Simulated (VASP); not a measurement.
**Si2Mo: single point with PBE**

The system is Si2Mo.

```
Si Mo
1.0
     3.20884    0.00000    0.00000
     0.00000    3.20884    0.00000
     0.00000    0.00000    7.99112
Si Mo
4 2
Cartesian
  0.0000 0.0000 2.6812
  1.6044 1.6044 1.3143
  1.6044 1.6044 6.6768
  0.0000 0.0000 5.3099
  0.0000 0.0000 0.0000
  1.6044 1.6044 3.9956
```

This cell differs from its parent crystal: uniaxial strain along c: +1.5 %, then relaxed in part.

```json
{
 "Program": "VASP 6.6.1",
 "Task": "single point",
 "Functional": "PBE",
 "Potentials or basis": "VASP PAW PBE potentials, release 64 (Si, Mo_sv)",
 "Cutoff": "520 eV",
 "k mesh": "12 × 12 × 6",
 "Occupations": "gaussian, width 0.1 eV",
 "Spin": "no spin polarisation",
 "Dipole correction": "no",
 "Further INCAR settings": "ALGO = Normal; EDIFF = 1e-06; NBANDS = 31"
}
```

```yaml
Pressure: -2.0 GPa
Largest_force: 0.004 eV/Å
Band_gap_on_the_k_mesh: zero (bands 22 and 23 overlap by 0.81 eV)
```

Forces on the atoms (eV/Å):
```
Si   0.000  0.000 -0.004
Si   0.000  0.000  0.004
Si   0.000  0.000 -0.004
Si   0.000  0.000  0.004
Mo   0.000  0.000  0.000
Mo   0.000  0.000  0.000
```

Stress tensor (GPa, compression positive):
```
 0.20  0.00  0.00
 0.00  0.20  0.00
 0.00  0.00 -6.36
```

Levels at points of the mesh, in eV from the Fermi level:
| k point | band 18 | band 19 | band 20 | band 21 | band 22 | band 23 | band 24 | band 25 | band 26 | band 27 |
| --- | --- | --- | --- | --- | --- | --- | --- | --- | --- | --- |
| (0.00, 0.00, 0.00) | -2.17 | -0.65 | -0.65 | -0.44 | -0.44 | 0.36 | 0.48 | 3.05 | 3.23 | 3.47 |
| (0.50, 0.00, 0.00) | -2.58 | -2.48 | -2.48 | -0.67 | -0.67 | 1.77 | 1.77 | 3.13 | 3.13 | 3.37 |
| (0.50, 0.50, 0.00) | -4.39 | -3.14 | -3.14 | -1.28 | -1.28 | 2.24 | 2.24 | 2.53 | 2.53 | 2.84 |
| (0.00, 0.00, 0.50) | -2.02 | -2.02 | -2.02 | 0.42 | 0.42 | 1.62 | 1.62 | 1.62 | 1.62 | 1.79 |
| (0.50, 0.00, 0.50) | -2.59 | -2.52 | -2.52 | -0.50 | -0.50 | 2.17 | 2.17 | 3.10 | 3.10 | 3.74 |
| (0.50, 0.50, 0.50) | -2.81 | -2.16 | -2.16 | -2.16 | -2.16 | 0.10 | 0.10 | 2.24 | 2.24 | 3.80 |

Run time: 74 s on 1 thread of Intel(R) Xeon(R) 6975P-C (Granite Rapids), with other jobs on the host, peak memory 0.33 GiB.

Caveat: the cell differs from its parent crystal (uniaxial strain along c: +1.5 %, then relaxed in part); the stress differs along the axes, from -6 to 0 GPa.
